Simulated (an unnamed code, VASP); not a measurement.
Two plane-wave programs on GaN

```xyz
2
Lattice="0.0000 2.1085 2.1085 2.1085 0.0000 2.1085 2.1085 2.1085 0.0000" Properties=species:S:1:pos:R:3 pbc="T T T"
Ga    2.1085    2.1085    2.1085
N     0.0000    0.0000    0.0000
```

Alike in both runs: task single point; functional HSE06; k mesh 6 × 6 × 6; occupations methfessel-paxton of order 1, width 0.2 eV; no spin polarisation.

```csv
,VASP,unnamed code
version,VASP 6.6.1,unnamed code
potentials or method,"VASP PAW PBE potentials, release 64 (Ga_d, N)",plane waves
plane-wave cutoff (eV),520,420
valence electrons in the cell,18,18
```

```csv
,VASP,unnamed code,unnamed code less VASP
pressure (GPa),-0.5,-1.5,-1.04
```

The unnamed code's warnings: stress exchange threshold loose, stress scf threshold loose.

The k mesh is coarse, so the values compare programs but aren't converged.

Run times:

- unnamed code: 4.4 s of wall time on 4 threads of an Arm Neoverse V1, started by `dft run input.yaml --threads 4 --pin off --max-ram 3686MiB --backend cpu --events-out ev --progress --plain --runs-dir out`.

Each run was timed once on a shared host, so it is rough. A run may also have computed things that aren't shown. The unnamed code was a development build.
